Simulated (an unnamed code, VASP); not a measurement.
Rh in VASP and in the unnamed code

```xyz
1
Lattice="0.0000 1.9179 1.9179 1.9179 0.0000 1.9179 1.9179 1.9179 0.0000" Properties=species:S:1:pos:R:3 pbc="T T T"
Rh    0.0000    0.0000    0.0000
```

Alike in both runs: task relaxation of cell and atoms; functional PBE; k mesh 16 × 16 × 16; occupations gaussian, width 0.1 eV; no spin polarisation.

|  | VASP | unnamed code |
| --- | --- | --- |
| version | VASP 6.6.1 | unnamed code |
| potentials or method | VASP PAW PBE potentials, release 64 (Rh_pv) | scalar-relativistic, plane waves, PAW |
| plane-wave cutoff (eV) | 600 | 420 |
| valence electrons in the cell | 15 | 17 |

```csv
,VASP,unnamed code,unnamed code less VASP
"gap on the k mesh at the Fermi level, each at its own relaxed structure (eV)",none,none,-
relaxed volume (Å³/atom),14.04,14.05,+0.006
relaxed length of the cell vector where the two differ most in proportion (Å),2.708,2.708,+0.0004
```

A gap of «none» marks a metal or a gap that the smearing closes. VASP's potentials hold 15 valence electrons a cell and the unnamed code's 17, so a difference there can come from the potentials and not from the codes.

How long it took:

- unnamed code: 3 s of wall time on 2 threads of an Arm Neoverse V2, started by `dft run input.yaml --threads 2 --pin off --max-ram 5120MiB --backend cpu --events-out ev --progress --plain --runs-dir out`.

Each run was timed once on a host shared with other jobs, which can slow it. The unnamed code's time covers its whole relaxation, of 4 steps. The unnamed code was a development build. These times show the scale of the cost.
